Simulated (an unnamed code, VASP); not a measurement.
**Si: VASP beside the unnamed code**

```
Si
1.0
     2.64212    0.00000    0.00000
    -1.32106    2.28814   -0.11441
     0.00000   -0.12485    2.49691
Si
1
Cartesian
  0.0000 0.0000 0.0000
```

Change from the starting cell: strain -0.1000 x Voigt [0, 0, 0, 1, 0, 0], atoms carried along.

Alike in both runs: task single point; functional PBE; k mesh 24 × 24 × 24; occupations gaussian, width 0.15 eV; no spin polarisation.

|  | VASP | unnamed code |
| --- | --- | --- |
| version | VASP 6.6.1 | unnamed code |
| potentials or method | VASP PAW PBE potentials, release 64 (Si) | scalar-relativistic, plane waves, PAW |
| plane-wave cutoff (eV) | 520 | 420 |
| valence electrons in the cell | 4 | 4 |

```csv
,VASP,unnamed code,unnamed code less VASP
gap on the k mesh at the Fermi level (eV),none,none,-
pressure (GPa),0.1,0.1,+0.05
"traceless stress, the component that is largest in VASP (GPa)",6.60,6.59,-0.014
```

A gap of «none» marks a metal or a gap that the smearing closes.

Run times:

|  | VASP | unnamed code |
| --- | --- | --- |
| wall time | not given | 16 s |
| run on | 1 core | 1 thread |
| processor | Intel Xeon Platinum 8259CL (Skylake/Cascade Lake) | Intel Xeon 6975P-C (Granite Rapids) |
| launch command | `mpirun -np 1 vasp_std > vasp.out` | `dft run input.yaml --threads 1 --pin off --max-ram 2560MiB --backend cpu --events-out ev --progress --plain --runs-dir out` |

Each run was timed once on a host shared with other jobs, which can slow it. A run may also have computed things that aren't shown. The unnamed code was a development build. These times show the scale of the cost.
